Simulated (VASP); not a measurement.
# TaS2 (r_r2.a) in VASP: single point with PBE+D4

Aim: the single point of TaS2 (r_r2.a) with PBE+D4.

Program: VASP 6.6.1. These are calculated values, not measurements. Logs are shortened: lines on timing, memory, paths and dates and some standing lists are left out, and cuts for length are marked.

## Step 1: The cell of the first run

The cell holds a slab with vacuum, 3 atoms: a = 3.290 Å, b = 3.290 Å, c = 25.900 Å, α = 90.00°, β = 90.00°, γ = 120.00°.

## Step 2: Single point, PBE+D4

Input file INCAR:

```
SYSTEM = TaS2
PREC = Accurate
ENCUT = 400
EDIFF = 1E-6
ISMEAR = 0
SIGMA = 0.04
LREAL = .False.
LASPH = .True.
NELM = 120
ALGO = Normal
ISIF = 2
LWAVE = .False.
LCHARG = .True.
LDIPOL = .True.
IDIPOL = 3
DIPOL = 0.5 0.5 0.346
GGA = PE
IVDW = 13
LELF = .True.
LVHAR = .True.
LVACPOTAV = .True.
NBANDS = 18
GGA_COMPAT = .False.
NELMDL = -8
```

Input file KPOINTS:

```
regular mesh
0
Gamma
  12 12 1
  0 0 0
```

Input file POSCAR:

```
TaS2
1.0
    3.2901700926      0.0000000000      0.0000000000
   -1.6450850463      2.8493708830      0.0000000000
    0.0000000000      0.0000000000     25.9000000000
S Ta
2 1
Direct
    0.6666666667      0.3333333333      0.2852415162
    0.6666666667      0.3333333333      0.4067825791
    0.3333333333      0.6666666667      0.3460284581
```

Potentials or basis: VASP PAW PBE potentials, release 64 (S, Ta_pv).

The run is started by

```sh
cat potpaw_PBE.64/S/POTCAR potpaw_PBE.64/Ta_pv/POTCAR > POTCAR
mpirun -np 1 vasp_std > vasp.out
```

OUTCAR:

```text
SYSTEM = TaS2
   PREC = Accurate
   ENCUT = 400
   EDIFF = 1E-6
   ISMEAR = 0
   LREAL = .False.
   LASPH = .True.
   NELM = 120
   ISIF = 2
   GGA = PE
   IVDW = 13
   NELMDL = -8

 ion  position               nearest neighbor table
   1  0.667  0.333  0.285-   3 2.47   3 2.47   3 2.47
   2  0.667  0.333  0.407-   3 2.47   3 2.47   3 2.47
   3  0.333  0.667  0.346-   2 2.47   2 2.47   2 2.47   1 2.47   1 2.47   1 2.47

  LATTYP: Found a hexagonal cell.
 ALAT       =     3.2901700926
 C/A-ratio  =     7.8719334475

  Lattice vectors:

 A1 = (   3.2901700926,   0.0000000000,   0.0000000000)
 A2 = (  -1.6450850463,   2.8493708830,   0.0000000000)
 A3 = (   0.0000000000,   0.0000000000,  25.9000000000)

Analysis of symmetry for initial positions (statically):
=====================================================================
 Subroutine PRICEL returns:
 Original cell was already a primitive cell.

 Routine SETGRP: Setting up the symmetry group for a
 hexagonal supercell.

 Subroutine GETGRP returns: Found  6 space group operations
 (whereof  6 operations were pure point group operations)
 out of a pool of 24 trial point group operations.

The static configuration has the point symmetry C_3v.

Analysis of symmetry for dynamics (positions and initial velocities):
=====================================================================
 Subroutine PRICEL returns:
 Original cell was already a primitive cell.

 Routine SETGRP: Setting up the symmetry group for a
 hexagonal supercell.

 Subroutine GETGRP returns: Found  6 space group operations
 (whereof  6 operations were pure point group operations)
 out of a pool of 24 trial point group operations.

The dynamic configuration has the point symmetry C_3v.

 Subroutine INISYM returns: Found  6 space group operations
 (whereof  6 operations are pure point group operations),
 and found     1 'primitive' translations

----------------------------------------------------------------------------------------

                                     Primitive cell

  volume of cell :     242.8103

  direct lattice vectors                    reciprocal lattice vectors
     3.290170093  0.000000000  0.000000000     0.303935654  0.175477332  0.000000000
    -1.645085046  2.849370883  0.000000000     0.000000000  0.350954664  0.000000000
     0.000000000  0.000000000 25.900000000     0.000000000  0.000000000  0.038610039

  length of vectors
     3.290170093  3.290170093 25.900000000     0.350954664  0.350954664  0.038610039
[... 82 lines left out ...]
   NFREE  =      0    steps in history (QN), initial steepest desc. (CG)
   ISIF   =      2    stress and relaxation
   ISYM   =      2    0-nonsym 1-usesym 2-fastsym
   POTIM  = 0.5000    time-step for ionic-motion
   TEBEG  =    0.0;   TEEND  =   0.0 temperature during run
   PSTRESS=    0.0 pullay stress
   NELECT =      23.0000    total number of electrons
   NUPDOWN=      -1.0000    fix difference up-down
   EMIN   =  10.00;   EMAX   =-10.00  energy-range for DOS
   EFERMI =   0.00;   METHOD = LEGACY
   ISMEAR =     0;   SIGMA  =   0.04  broadening in eV -4-tet -1-fermi 0-gaus
   EFERMI_NEDOS =   21; number of points for ismear=-14 and -15
   IALGO  =     38    algorithm
   IMIX   =      4    mixing-type and parameters
     AMIX     =   0.40;   BMIX     =  1.00
     AMIX_MAG =   1.60;   BMIX_MAG =  1.00
  volume/ion in A,a.u.               =      80.94       546.19
  Fermi-wavevector in a.u.,A,eV,Ry     =   0.746268  1.410243  7.577310  0.556917
  Thomas-Fermi vector in A             =   1.842050
   LORBIT       =      0    0 simple, 1 ext, 2 COOP (PROOUT), +10 PAW based schemes
   GGA     = PE    functional components
   LHFCALC =     F    Hartree Fock is set to
   AEXX    =    0.0000 exact exchange contribution
   IVDW    =    13    specifies the selected vdW correction
   LEPSILON=     F    determine dielectric tensor
   LRPA    =     F    only Hartree local field effects (RPA)
 non-spin polarized calculation
 Gauss-broadening in eV      SIGMA  =   0.04
  energy-cutoff  :      400.00
  volume of cell :      242.81
 maximum number of plane-waves:      4477
 NGX is ok and might be reduce to    24
   NGX = 11   NGY = 11   NGZ = 85

 dipolmoment           0.000000      0.000000      0.000002 electrons x Angstroem

 number of electron      22.9999996 magnetization

 dipolmoment           0.000000      0.000000     -0.000101 electrons x Angstroem

 Free energy of the ion-electron system (eV)
  ---------------------------------------------------
  ext. energy  EPLUGINS =         0.00000000
  ---------------------------------------------------
  free energy    TOTEN  =       -23.19468247 eV

  energy without entropy =      -23.19345338  energy(sigma->0) =      -23.19406792

 E-fermi :  -3.3699     XC(G=0):  -2.8833

 val. band max:       -3.3732409023   @ k =   0.2500   0.0000   0.0000
 cond. band min:      -3.2906772840   @ k =   0.3333   0.1667   0.0000
 fundamental gap:      0.0825636182
 Fermi energy:        -3.3698882927

 k-point     1 :       0.0000    0.0000    0.0000
  band No.  band energies     occupation
      1     -37.8222      2.00000
      2     -37.6869      2.00000
      3     -37.6869      2.00000
      4     -17.4556      2.00000
      5     -15.8969      2.00000
      6      -9.0419      2.00000
[... 376 lines left out ...]
      5     -15.2211      2.00000
      6      -8.3865      2.00000
[... 10 lines left out ...]
     17       3.7161      0.00000
     18       4.0227      0.00000

------------------------ aborting loop because EDIFF is reached ----------------------------------------

  DFT-D4 for vdW energy calculation

  Edisp (eV):   -0.73384

  FORCE on cell =-STRESS in cart. coord.  units (eV):
  Direction    XX          YY          ZZ          XY          YZ          ZX
  --------------------------------------------------------------------------------------
  -------------------------------------------------------------------------------------
  Total       0.78669     0.78669    -0.01594     0.00000    -0.00000    -0.00000
  in kB       5.19097     5.19097    -0.10516     0.00000    -0.00000    -0.00000
  external pressure =        3.43 kB  Pullay stress =        0.00 kB

 VOLUME and BASIS-vectors are now :
 -----------------------------------------------------------------------------
  energy-cutoff  :      400.00
  volume of cell :      242.81
      direct lattice vectors                 reciprocal lattice vectors
     3.290170093  0.000000000  0.000000000     0.303935654  0.175477332  0.000000000
    -1.645085046  2.849370883  0.000000000     0.000000000  0.350954664  0.000000000
     0.000000000  0.000000000 25.900000000     0.000000000  0.000000000  0.038610039

 POSITION                                       TOTAL-FORCE (eV/Angst)
 -----------------------------------------------------------------------------------
      1.64509      0.94979      7.38776         0.000000      0.000000      0.005190
      1.64509      0.94979     10.53567        -0.000000      0.000000      0.005079
     -0.00000      1.89958      8.96214         0.000000     -0.000000     -0.010269
 -----------------------------------------------------------------------------------
    total drift:                               -0.000000      0.000000     -0.000212

  FREE ENERGIE OF THE ION-ELECTRON SYSTEM (eV)
  ---------------------------------------------------
  free  energy   TOTEN  =       -23.9285269899 eV

  energy  without entropy=      -23.9272978976  energy(sigma->0) =      -23.92791244

 vacuum level on the upper side and lower side of the slab         2.516         2.518
```

Run time: 2.6 min. Hardware: 1 thread of Intel Xeon 6975P-C, shared host; peak memory 0.32 GiB.

Results:

```
Free energy                : -23.9285 eV
Largest force              : 0.010 eV/Å
Dispersion energy per atom : -0.245 eV
```

Forces on the atoms (eV/Å):
```
S    0.000  0.000  0.005
S    0.000  0.000  0.005
Ta   0.000  0.000 -0.010
```

Levels at points of the mesh, in eV from the Fermi level:
| k point | band 7 | band 8 | band 9 | band 10 | band 11 | band 12 | band 13 | band 14 | band 15 | band 16 |
| --- | --- | --- | --- | --- | --- | --- | --- | --- | --- | --- |
| (0.00, 0.00, 0.00) | -2.32 | -2.32 | -1.64 | -1.17 | -1.17 | 0.94 | 3.39 | 3.39 | 3.43 | 3.43 |
| (0.50, 0.00, 0.00) | -4.46 | -3.83 | -2.85 | -1.63 | -1.13 | -0.27 | 3.84 | 4.20 | 4.54 | 5.37 |

Caveat: spin-orbit coupling is left out, which moves the levels of the heavy elements.
